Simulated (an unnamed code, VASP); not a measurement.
**Ga2O3 in VASP and in the unnamed code**

```
Ga O
1.0
     2.52898    1.46010    4.54132
    -2.52898    1.46010    4.54132
     0.00000   -2.92021    4.54132
Ga O
4 6
Direct
  0.35584 0.35584 0.35584
  0.14416 0.14416 0.14416
  0.64416 0.64416 0.64416
  0.85584 0.85584 0.85584
  0.55310 0.94690 0.25000
  0.25000 0.55310 0.94690
  0.94690 0.25000 0.55310
  0.44690 0.05310 0.75000
  0.75000 0.44690 0.05310
  0.05310 0.75000 0.44690
```

Alike in both runs: functional PBE; k mesh 6 × 6 × 6; occupations gaussian, width 0.02 eV; no spin polarisation.

The unnamed code relaxed the structure, and its values are those at the end. VASP's run is a single point on that final structure, the one shown.

|  | VASP | unnamed code |
| --- | --- | --- |
| version | VASP 6.6.1 | unnamed code |
| potentials or method | VASP PAW PBE potentials, release 64 (Ga_d, O) | scalar-relativistic, plane waves, PAW |
| plane-wave cutoff (eV) | 600 | 420 |
| valence electrons in the cell | 88 | 88 |

```tsv
	VASP	unnamed code	unnamed code less VASP
gap on the k mesh at the Fermi level (eV)	2.39	2.40	+0.013
least direct gap on the mesh (eV)	2.62	2.64	+0.013
pressure (GPa)	0.7	0.0	-0.67
rms of the force components (eV/Å)	0.005	0.000	-0.0045
```

With one functional, cell and mesh, what is left measures potentials, basis and numerics.

Cost of the runs:

|  | VASP | unnamed code |
| --- | --- | --- |
| wall time | not given | 11 s |
| run on | 1 core | 8 threads |
| processor | virtual AMD Turin | Intel Xeon 6975P-C (Granite Rapids) |
| launch command | `mpirun -np 1 vasp_std > vasp.out` | `dft run input.yaml --threads 8 --pin off --max-ram 24576MiB --backend cpu --events-out ev --progress --plain --runs-dir out` |

Each time is that of a single run on a shared host, so it is rough. The unnamed code's time covers its whole relaxation, of 9 steps. The unnamed code was a development build. These times show the scale of the cost.
